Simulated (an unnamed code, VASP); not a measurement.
**One calculation of AlN, two programs**

The input POSCAR:

```
AlN
1.0
    3.1066953070      0.0000000000      0.0000000000
   -1.5533476535      2.6904770577      0.0000000000
    0.0000000000      0.0000000000      4.9785176069
Al N
2 2
Direct
    0.3333333333      0.6666666667     -0.0008019773
    0.6666666667      0.3333333333      0.4991980227
    0.3333333333      0.6666666667      0.3808019773
    0.6666666667      0.3333333333      0.8808019773
```

File INCAR.step1:

```
SYSTEM = AlN
PREC = Accurate
ENCUT = 520
ISMEAR = 0
SIGMA = 0.01
LREAL = .FALSE.
LASPH = .TRUE.
NELM = 60
NBANDS = 16
GGA = PE
ALGO = Normal
EDIFF = 1E-4
LWAVE = .TRUE.
LCHARG = .FALSE.
```

Contents of INCAR.step2:

```
SYSTEM = AlN
PREC = Accurate
ENCUT = 520
EDIFF = 1E-6
ISMEAR = 0
SIGMA = 0.01
LREAL = .FALSE.
LASPH = .TRUE.
NELM = 60
ALGO = Normal
ISIF = 2
LWAVE = .FALSE.
LCHARG = .TRUE.
METAGGA = R2SCAN
LMIXTAU = .TRUE.
LELF = .TRUE.
LVHAR = .TRUE.
NBANDS = 16
ISTART = 1
```

The input KPOINTS:

```
Automatic mesh
0
G
  8 8 6
  0 0 0
```

Input for the unnamed code:

```yaml
crystal:
  lattice:
    - [3.10669530697, 0.0, 0.0]
    - [-1.55334765348, 2.69047705766, 0.0]
    - [0.0, 0.0, 4.9785176069]
  atoms:
    - { symbol: Al, position: [0.333333333333, 0.666666666667, -0.000801977265] }
    - { symbol: Al, position: [0.666666666667, 0.333333333333, 0.499198022735] }
    - { symbol: "N", position: [0.333333333333, 0.666666666667, 0.380801977265] }
    - { symbol: "N", position: [0.666666666667, 0.333333333333, 0.880801977265] }
kpoints:
  mp_grid: { grid: [8, 8, 6] }
scf:
  occupations: { method: fixed }
hamiltonian:
  xc: r2scan
  pseudopotentials: { kind: paw }
output:
  forces: true
  stress: true
  eigenvalues: true
  eigenstates:
    nscf_kmesh: { grid: [12, 12, 8] }
    de_dk: true
    e_range: [-9, 14.87986938543]
  optics:
    e_range: [0, 20]
    de: 0.2
    sigma: 0.2
    bands: { spectra_wanted_up_to: 20 }
    nscf_kmesh: { grid: [12, 12, 8] }
checkpoint:
  write: ck
  write_wavefunctions: false
```

Alike in both runs: task single point; functional r2SCAN; k mesh 8 × 8 × 6; no spin polarisation.

|  | VASP | unnamed code |
| --- | --- | --- |
| version | VASP 6.6.1 | unnamed code |
| potentials or method | VASP PAW PBE potentials, release 64 (Al, N) | PAW with the unnamed code's default frozen-core files, scalar-relativistic |
| plane-wave cutoff (eV) | 520 | 500 |
| occupations | gaussian, width 0.01 eV | fixed |
| valence electrons in the cell | 16 | 16 |

VASP gave:

| Item | Value |
| --- | --- |
| gap on the k mesh at the Fermi level (eV) | 4.92 |
| pressure (GPa) | -0.4 |

Task: What did the unnamed code give for the same quantities?

Result: gap on the k mesh at the Fermi level (eV): 4.88; pressure (GPa): 0.0.

VASP's potentials were made for PBE, not for r2SCAN.

How long it took:

|  | unnamed code | VASP |
| --- | --- | --- |
| wall time | 41 s | not given |
| run on | 2 threads | 1 core |
| processor | AMD EPYC 7R43 (Zen 3) | Intel Xeon Platinum 8259CL (Skylake/Cascade Lake) |
| launch command | `dft run input.yaml --threads 2 --pin off --max-ram 6144MiB --backend cpu --events-out ev --progress --plain --runs-dir out` | `mpirun -np 1 vasp_std > vasp.out` |

Each time is that of a single run on a shared host, so it is rough. A time includes anything else that the run computed. The unnamed code was a development build.
